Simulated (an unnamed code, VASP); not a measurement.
Cr in VASP and in the unnamed code

File INCAR:

```
SYSTEM = Cr
  PREC = Accurate
  ENCUT = 520
  EDIFF = 1E-6
  ISMEAR = -1
  SIGMA = 0.05
  LREAL = .FALSE.
  LASPH = .TRUE.
  NELM = 150
  ALGO = Normal
  ISIF = 2
  LWAVE = .FALSE.
  LCHARG = .FALSE.
  ISPIN = 2
  MAGMOM = 3 3
  LORBIT = 11
  LMAXMIX = 4
  GGA = PS
  NBANDS = 23
```

The input KPOINTS:

```
regular mesh
0
G
  9 9 5
  0 0 0
```

POSCAR

```
Cr
1.0
    2.7140000000     -0.0271400000      0.0000000000
   -1.3805039295      2.3639629459      0.0000000000
    0.0000000000      0.0000000000      4.4100000000
Cr
2
Direct
    0.6666666667      0.3333333333      0.7500000000
    0.3333333333      0.6666666667      0.2500000000
```

File input.yaml:

```yaml
crystal:
  lattice:
    - [2.714, -0.02714, 0.0]
    - [-1.3805039295, 2.3639629459, 0.0]
    - [0.0, 0.0, 4.41]
  atoms:
    - { symbol: Cr, position: [0.6666666667, 0.3333333333, 0.75], spin: 3.0 }
    - { symbol: Cr, position: [0.3333333333, 0.6666666667, 0.25], spin: 3.0 }
hamiltonian:
  xc: pbesol
  pseudopotentials: { kind: paw }
magnetization:
  spin_polarized: true
kpoints:
  mp_grid: { grid: [9, 9, 5] }
scf:
  occupations: { method: fermi_dirac, width: 0.05 }
output:
  forces: true
  stress: true
  eigenvalues: true
```

Alike in both runs: task single point; functional PBEsol; k mesh 9 × 9 × 5; occupations fermi-dirac, width 0.05 eV; collinear spin.

|  | VASP | unnamed code |
| --- | --- | --- |
| version | VASP 6.6.1 | unnamed code |
| potentials or method | VASP PAW PBE potentials, release 64 (Cr_pv) | unnamed-code PAW |
| plane-wave cutoff (eV) | 520 | 420 |
| valence electrons in the cell | 24 | 28 |

```csv
,VASP,unnamed code,unnamed code less VASP
gap on the k mesh at the Fermi level (eV),none,none,-
rms of the force components (eV/Å),0.025,0.025,+0.0003
net moment per atom (μB),0.76,0.72,-0.039
size of the moment on the site where the two differ most (μB),0.70,0.66,-0.044
```

VASP's potentials were made for PBE, not for PBEsol. Site moments also hang on the region over which each program counts them. Atom by atom the forces differ by 0.000 eV/Å (rms over components). A gap of «none» marks a metal or a gap that the smearing closes. VASP's potentials hold 24 valence electrons a cell and the unnamed code's 28, so a difference there can come from the potentials and not from the codes.

Noted on the unnamed code's run: the cell as given lies far from equilibrium.

Time and hardware:

|  | VASP | unnamed code |
| --- | --- | --- |
| wall time | not given | 26 s |
| run on | 1 core | 2 threads |
| processor | Intel Xeon Platinum 8559C (Emerald Rapids) | Arm Neoverse V1 |
| launch command | `mpirun -np 1 vasp_std > vasp.out` | `dft run input.yaml --threads 2 --pin off --max-ram 5632MiB --backend cpu --events-out ev --progress --plain --runs-dir out` |

Each run was timed once on a host shared with other jobs, which can slow it. A run may also have computed things that aren't shown. The unnamed code was a development build. These times show the scale of the cost.
